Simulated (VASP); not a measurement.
Crystal: PtICl.

```
Pt I Cl
1.0
     4.52908    0.00000    0.00000
     0.01262    5.10230    0.00000
     1.17673    2.34986    4.53170
Pt I Cl
1 1 1
Direct
  0.00000 0.50000 0.50000
  0.50000 0.50000 0.50000
  0.50000 0.00000 0.50000
```

The cell was generated, and may not be a known phase.

- Program: VASP 6.6.1
- Task: relaxation of cell and atoms
- Functional: PBE
- Potentials or basis: VASP PAW PBE potentials, release 64 (Pt, I, Cl)
- Cutoff: 500 eV
- k mesh: 3 × 3 × 3
- Occupations: gaussian, width 0.15 eV
- Spin: no spin polarisation

At the start: pressure 14.8 GPa; volume 34.91 Å³/atom.

How do energy, volume and symmetry change on relaxing?

Over 7 steps the energy falls by 400.5 meV/atom and the volume is 42.45 Å³/atom (+21.6 %); space group P-1 (No. 2, to 0.1 Å) before and after.

The path:
| step | energy change (eV) | largest force (eV/Å) | pressure (GPa) | volume (Å³) |
| --- | --- | --- | --- | --- |
| 1 | 0.0000 | 0.0000 | 14.78 | 104.72 |
| 2 | 0.1863 | 0.0000 | -3.89 | 158.07 |
| 3 | -1.0749 | 0.0000 | -0.24 | 124.47 |
| 4 | -1.0896 | 0.0000 | 0.35 | 122.78 |
| 5 | -1.0930 | 0.0000 | 0.91 | 121.35 |
| 6 | -1.1967 | 0.0000 | 0.12 | 125.89 |
| 7 | -1.2014 | 0.0000 | -0.04 | 127.35 |

Final structure:
```xyz
3
Lattice="4.9660 0.0001 0.0006 0.0140 5.6696 -0.0014 1.2909 2.6100 4.5228" Properties=species:S:1:pos:R:3 pbc="T T T"
Pt    0.6524    4.1398    2.2607
I     3.1355    4.1398    2.2611
Cl    3.1285    1.3051    2.2617
```

Caveat: the k points lie up to 0.45 Å⁻¹ apart in the final cell; the volume moved by over 15 % at a fixed basis, so the end points are rough.

Cost: the PBE cell relaxation behind this (3 atoms in its input) took 4.2 min on one MPI rank of Intel Xeon 8481C. Command: `mpirun -np 1 vasp_std > vasp.out`. The host was shared with other jobs.
